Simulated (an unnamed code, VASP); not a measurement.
# SiGeO4: VASP beside the unnamed code

Contents of INCAR:

```
ALGO     = Normal         # electronic algorithm
EDIFF    = 1E-7           # SCF threshold, eV
EDIFFG   = -0.01          # ionic threshold
ENCUT    = 600            # plane-wave cutoff, eV
GGA      = PE             # functional
GGA_COMPAT= F            
IBRION   = 2              # ionic algorithm
ISIF     = 3              # what is computed and relaxed
ISMEAR   = 0              # smearing method
LASPH    = T              # aspherical terms in the spheres
LCHARG   = F              # write CHGCAR
LREAL    = F              # projectors in reciprocal space
LWAVE    = F              # write WAVECAR
NELM     = 120            # most SCF steps
NELMIN   = 4            
NSW      = 100            # ionic steps
PREC     = Accurate       # precision mode
SIGMA    = 0.02           # smearing width, eV
```

KPOINTS

```
k-points
0
Gamma
  6 6 8
```

File POSCAR:

```
SiGeO4
1.0
    3.0647914589     -3.1020571044      0.0000000000
    3.0647914589      3.1020571044      0.0000000000
    0.0000000000      0.0000000000      2.7979957782
Si Ge O
1 1 4
Direct
    0.0000000000      0.0000000000      0.0000000000
    0.5000000000      0.5000000000      0.5000000000
    0.7027000539      0.7027000539      0.0000000000
    0.2972999461      0.2972999461      0.0000000000
    0.1845986659      0.8154013341      0.5000000000
    0.8154013341      0.1845986659      0.5000000000
```

Input for the unnamed code:

```yaml
crystal:
  lattice:
    - [3.0647914589, -3.1020571044, 0.0]
    - [3.0647914589, 3.1020571044, 0.0]
    - [0.0, 0.0, 2.7979957782]
  atoms:
    - { symbol: Si, position: [0.0, 0.0, 0.0] }
    - { symbol: Ge, position: [0.5, 0.5, 0.5] }
    - { symbol: O, position: [0.7027000539, 0.7027000539, 0.0] }
    - { symbol: O, position: [0.2972999461, 0.2972999461, 0.0] }
    - { symbol: O, position: [0.1845986659, 0.8154013341, 0.5] }
    - { symbol: O, position: [0.8154013341, 0.1845986659, 0.5] }
basis:
  ecutwfc: 420
kpoints:
  mp_grid: { grid: [6, 6, 8] }
hamiltonian:
  xc: pbe
scf:
  occupations: { method: gaussian, width: 0.02 }
output:
  forces: true
  stress: true
  eigenvalues: true
  write_density: true
  write_potential: true
  elf: true
  volumetric_format: npy
relax:
  adjacent_minimum: "off"
  f_tol: 0.01
  max_steps: 80
  cell: { stress_tol: 0.05 }
```

Alike in both runs: task relaxation of cell and atoms; functional PBE; k mesh 6 × 6 × 8; occupations gaussian, width 0.02 eV; no spin polarisation.

|  | VASP | unnamed code |
| --- | --- | --- |
| version | VASP 6.6.1 | unnamed code |
| potentials or method | VASP PAW PBE potentials, release 64 (Si, Ge_d, O), cutoff 600 eV | scalar-relativistic, plane waves, PAW |
| valence electrons in the cell | 42 | 42 |

|  | VASP | unnamed code | unnamed code less VASP |
| --- | --- | --- | --- |
| gap on the k mesh at the Fermi level, each at its own relaxed structure (eV) | 2.71 | 2.72 | +0.002 |
| relaxed volume (Å³/atom) | 8.85 | 8.87 | +0.013 |
| relaxed length of the cell vector where the two differ most in proportion (Å) | 4.356 | 4.361 | +0.0047 |

How long it took:

- unnamed code: 28 s of wall time on 1 thread of an Intel Xeon at 2.5 GHz (Skylake/Cascade Lake), started by `dft run input.yaml --threads 1 --pin off --max-ram 2560MiB --backend cpu --events-out ev --progress --plain --runs-dir out`.

Each time is that of a single run on a shared host, so it is rough. The unnamed code's time covers its whole relaxation, of 2 steps. The unnamed code was a development build. These times show the scale of the cost.
